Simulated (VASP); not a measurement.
# BAs in VASP: relaxation of cell and atoms with HSE06

Aim: the relaxation of cell and atoms of BAs with HSE06.

Program: VASP 6.6.1. These are calculated values, not measurements. Logs are shortened: lines on timing, memory, paths and dates and some standing lists are left out, and cuts for length are marked.

### 1 The cell of the first run

The cell holds a slab with vacuum, 2 atoms: a = 3.366 Å, b = 3.366 Å, c = 24.600 Å, α = 90.00°, β = 90.00°, γ = 120.00°.

### 2 Relaxation of cell and atoms, HSE06

POSCAR reads:

```
BAs
1.0
    3.3657076161      0.0000000000      0.0000000000
   -1.6828538081      2.9147882972      0.0000000000
    0.0000000000      0.0000000000     24.6000000000
B As
1 1
Direct
    0.3333333333      0.6666666667      0.3333308582
    0.6666666667      0.3333333333      0.3333358084
```

INCAR.step1 reads:

```
PREC     = Accurate       # precision mode
ENCUT    = 500            # plane-wave cutoff, eV
EDIFF    = 1E-5           # SCF threshold, eV
ISMEAR   = -1             # smearing method
SIGMA    = 0.02           # smearing width, eV
LREAL    = False          # projectors in reciprocal space
LASPH    = True           # aspherical terms in the spheres
NELM     = 120            # most SCF steps
ALGO     = Normal         # electronic algorithm
LWAVE    = True           # write WAVECAR
LCHARG   = False          # write CHGCAR
LDIPOL   = True         
IDIPOL   = 3            
DIPOL    = 0.5 0.5 0.333
GGA      = PE             # functional
NBANDS   = 11             # bands
GGA_COMPAT= False        
IBRION   = 2              # ionic algorithm
ISIF     = 3              # what is computed and relaxed
EDIFFG   = -0.005         # ionic threshold
NELMIN   = 4            
NSW      = 100            # ionic steps
NELMDL   = -8
```

INCAR.step2 reads:

```
PREC     = Accurate       # precision mode
ENCUT    = 500            # plane-wave cutoff, eV
EDIFF    = 1E-7           # SCF threshold, eV
ISMEAR   = -1             # smearing method
SIGMA    = 0.02           # smearing width, eV
LREAL    = False          # projectors in reciprocal space
LASPH    = True           # aspherical terms in the spheres
NELM     = 120            # most SCF steps
ALGO     = Normal         # electronic algorithm
ISIF     = 3              # what is computed and relaxed
LWAVE    = False          # write WAVECAR
LCHARG   = False          # write CHGCAR
LDIPOL   = True         
IDIPOL   = 3            
DIPOL    = 0.5 0.5 0.333
GGA      = PE             # functional
LHFCALC  = True           # exact exchange
HFSCREEN = 0.2079         # screening, 1/A
PRECFOCK = Normal       
IBRION   = 2              # ionic algorithm
NSW      = 80             # ionic steps
EDIFFG   = -0.005         # ionic threshold
ISTART   = 1            
GGA_COMPAT= False        
NELMIN   = 4
```

KPOINTS reads:

```
regular mesh
0
Gamma
  6 6 1
```

Potentials or basis: VASP PAW PBE potentials, release 64 (B, As).

Launch:

```
$ cat potpaw_PBE.64/B/POTCAR potpaw_PBE.64/As/POTCAR > POTCAR
$ cp INCAR.step1 INCAR
$ mpirun -np 1 vasp_std > vasp.out
$ cp INCAR.step2 INCAR
$ mpirun -np 1 vasp_std > vasp.out
```

OUTCAR:

```text
PREC = Accurate
   ENCUT = 500
   EDIFF = 1E-7
   ISMEAR = -1
   LREAL = False
   LASPH = True
   NELM = 120
   ISIF = 3
   GGA = PE
   LHFCALC = True
   HFSCREEN = 0.2079
   PRECFOCK = Normal
   IBRION = 2
   NSW = 80
   EDIFFG = -0.005
   ISTART = 1
   NELMIN = 4

 ion  position               nearest neighbor table
   1  0.333  0.667  0.333-   2 1.94   2 1.94   2 1.94
   2  0.667  0.333  0.333-   1 1.94   1 1.94   1 1.94

  LATTYP: Found a hexagonal cell.
 ALAT       =     3.3657076161
 C/A-ratio  =     7.3090127860

  Lattice vectors:

 A1 = (   3.3657076161,   0.0000000000,   0.0000000000)
 A2 = (  -1.6828538081,   2.9147882972,   0.0000000000)
 A3 = (   0.0000000000,   0.0000000000,  24.6000000000)

Analysis of symmetry for initial positions (statically):
=====================================================================
 Subroutine PRICEL returns:
 Original cell was already a primitive cell.

 Routine SETGRP: Setting up the symmetry group for a
 hexagonal supercell.

 Subroutine GETGRP returns: Found 12 space group operations
 (whereof  6 operations were pure point group operations)
 out of a pool of 24 trial point group operations.

The static configuration has the point symmetry C_3v.
 The point group associated with its full space group is D_3h.

Analysis of symmetry for dynamics (positions and initial velocities):
=====================================================================
 Subroutine PRICEL returns:
 Original cell was already a primitive cell.

 Routine SETGRP: Setting up the symmetry group for a
 hexagonal supercell.

 Subroutine GETGRP returns: Found 12 space group operations
 (whereof  6 operations were pure point group operations)
 out of a pool of 24 trial point group operations.

The dynamic configuration has the point symmetry C_3v.
 The point group associated with its full space group is D_3h.

 Subroutine INISYM returns: Found 12 space group operations
 (whereof  6 operations are pure point group operations),
 and found     1 'primitive' translations

[... 98 lines left out ...]
  Fermi-wavevector in a.u.,A,eV,Ry     =   0.525895  0.993797  3.762896  0.276565
  Thomas-Fermi vector in A             =   1.546334
   LORBIT       =      0    0 simple, 1 ext, 2 COOP (PROOUT), +10 PAW based schemes
   GGA     = PE    functional components
   LHFCALC =     T    Hartree Fock is set to
   PRECFOCK=normal    Normal, Fast or Accurate (Low or Medium for compatibility)
   ENCUT4O =  -1.0   cutoff for four orbital integrals eV
   NKREDX  =     1    reduce k-point grid by
   NKREDY  =     1    reduce k-point grid by
   NKREDZ  =     1    reduce k-point grid by
   AEXX    =    0.2500 exact exchange contribution
   HFSCREEN=    0.2079 screening length (either q_TF or 0.3 A-1)
   HFSCREENC=   0.2079 screening length for correlation (either q_TF or 0.3 A-1)
   ENCUTFOCK=  -1.0 apply spherical cutoff to Coloumb kernel
   IVDW    =     0    specifies the selected vdW correction
   LEPSILON=     F    determine dielectric tensor
   LRPA    =     F    only Hartree local field effects (RPA)
 conjugate gradient relaxation of ions
 non-spin polarized calculation
  energy-cutoff  :      500.00
  volume of cell :      241.33
 maximum number of plane-waves:      6156
 NGX is ok and might be reduce to    28
  NGX = 20; NGY = 20; NGZ =140

--------------------------------------- Ionic step        1  -------------------------------------------

 number of electron       8.0000000 magnetization

 dipolmoment           0.000000      0.000000      0.000483 electrons x Angstroem

 Free energy of the ion-electron system (eV)
  ---------------------------------------------------
  ext. energy  EPLUGINS =         0.00000000
  ---------------------------------------------------
  free energy    TOTEN  =       -12.36179042 eV

  energy without entropy =      -12.36179042  energy(sigma->0) =      -12.36179042

------------------------ aborting loop because EDIFF is reached ----------------------------------------

  FORCE on cell =-STRESS in cart. coord.  units (eV):
  Direction    XX          YY          ZZ          XY          YZ          ZX
  --------------------------------------------------------------------------------------
  -------------------------------------------------------------------------------------
  Total       -0.0696522     -0.0696522     -0.0051664      0.0000000      0.0000000      0.0000000
  in kB       -0.4624095     -0.4624095     -0.0342986      0.0000000      0.0000000      0.0000000
  external PRESSURE =      -0.3197059 kB  Pullay stress =       0.0000000 kB
[... 59 lines left out ...]
--------------------------------------- Ionic step        3  -------------------------------------------

 number of electron       8.0000000 magnetization

 dipolmoment          -0.000000      0.000000      0.000247 electrons x Angstroem

 Free energy of the ion-electron system (eV)
  ---------------------------------------------------
  ext. energy  EPLUGINS =         0.00000000
  ---------------------------------------------------
  free energy    TOTEN  =       -12.36183840 eV

  energy without entropy =      -12.36183840  energy(sigma->0) =      -12.36183840

 E-fermi :  -3.5100     XC(G=0):  -1.5375

 val. band max:       -3.9856116545   @ k =   0.3333   0.3333   0.0000
 cond. band min:      -2.8273056565   @ k =   0.3333   0.3333   0.0000
 fundamental gap:      1.1583059981
 Fermi energy:        -3.5099750918

 k-point     1 :       0.0000    0.0000    0.0000
  band No.  band energies     occupation
      1     -19.4917      2.00000
      2      -8.5521      2.00000
      3      -5.8843      2.00000
      4      -5.8843      2.00000
      5       0.0807      0.00000
      6       0.9418      0.00000
      7       1.0155      0.00000
      8       1.2350      0.00000
[... 56 lines left out ...]
 k-point     7 :       0.3333    0.3333    0.0000
  band No.  band energies     occupation
      1     -16.1157      2.00000
      2     -13.0225      2.00000
      3     -10.7902      2.00000
      4      -3.9856      2.00000
      5      -2.8273      0.00000
      6       2.9991      0.00000
      7       3.7139      0.00000
      8       5.2201      0.00000

------------------------ aborting loop because EDIFF is reached ----------------------------------------

 vacuum level on the upper side and lower side of the slab       (xc-potential included)        -0.128        -0.114

  FORCE on cell =-STRESS in cart. coord.  units (eV):
  Direction    XX          YY          ZZ          XY          YZ          ZX
  --------------------------------------------------------------------------------------
  -------------------------------------------------------------------------------------
  Total        0.0023970      0.0023970     -0.0067209     -0.0000000      0.0000000      0.0000000
  in kB        0.0159349      0.0159349     -0.0446801     -0.0000000      0.0000000      0.0000000
  external PRESSURE =      -0.0042701 kB  Pullay stress =       0.0000000 kB
[... 17 lines left out ...]
  FREE ENERGIE OF THE ION-ELECTRON SYSTEM (eV)
  ---------------------------------------------------
  free  energy   TOTEN  =       -12.3618384020 eV

  energy  without entropy=      -12.3618384019  energy(sigma->0) =      -12.36183840

 reached required accuracy - stopping structural energy minimisation

 vacuum level on the upper side and lower side of the slab         1.083         1.096
```

OUTCAR.step1:

```text
PREC = Accurate
   ENCUT = 500
   EDIFF = 1E-5
   ISMEAR = -1
   LREAL = False
   LASPH = True
   NELM = 120
   GGA = PE
[... 379 lines left out ...]
  Total       -0.0022679     -0.0022679      0.0092647      0.0000000     -0.0000000      0.0000000
  in kB       -0.0148247     -0.0148247      0.0605613      0.0000000     -0.0000000      0.0000000
  external PRESSURE =       0.0103040 kB  Pullay stress =       0.0000000 kB
[... 17 lines left out ...]
  FREE ENERGIE OF THE ION-ELECTRON SYSTEM (eV)
  ---------------------------------------------------
  free  energy   TOTEN  =       -10.6295740089 eV

  energy  without entropy=      -10.6295740080  energy(sigma->0) =      -10.62957401

 reached required accuracy - stopping structural energy minimisation

 vacuum level on the upper side and lower side of the slab         1.182         1.195
```

Run time: 24 min. Hardware: 1 thread of Oxide Virtual Turin-like, shared host; peak memory 0.47 GiB.

Results:

```yaml
Free_energy: -12.3618 eV
Relaxed_cell: a = 3.363 Å, b = 3.363 Å, c = 24.599 Å, α = 90.00°, β = 90.00°, γ = 120.00°
Space_group_after_relaxing_to_0.1_Å: P-6m2 (No. 187)
Energy_gained_by_relaxing: 0.0 meV/atom
Ionic_steps: 3
Band_gap_on_the_k_mesh: 1.16 eV
```

Final structure:
```yaml
crystal:
  lattice:
    - [3.36348, 0.00000, 0.00000]
    - [-1.68174, 2.91286, 0.00000]
    - [0.00000, 0.00000, 24.59879]
  atoms:
    - { symbol: B, position: [0.33333, 0.66667, 0.33333] }
    - { symbol: As, position: [0.66667, 0.33333, 0.33334] }
```

Caveat: the relaxation moved the vacuum too, so the length across it says nothing of the material; the PAW data sets were made with another functional, which shifts forces and pressure a little.
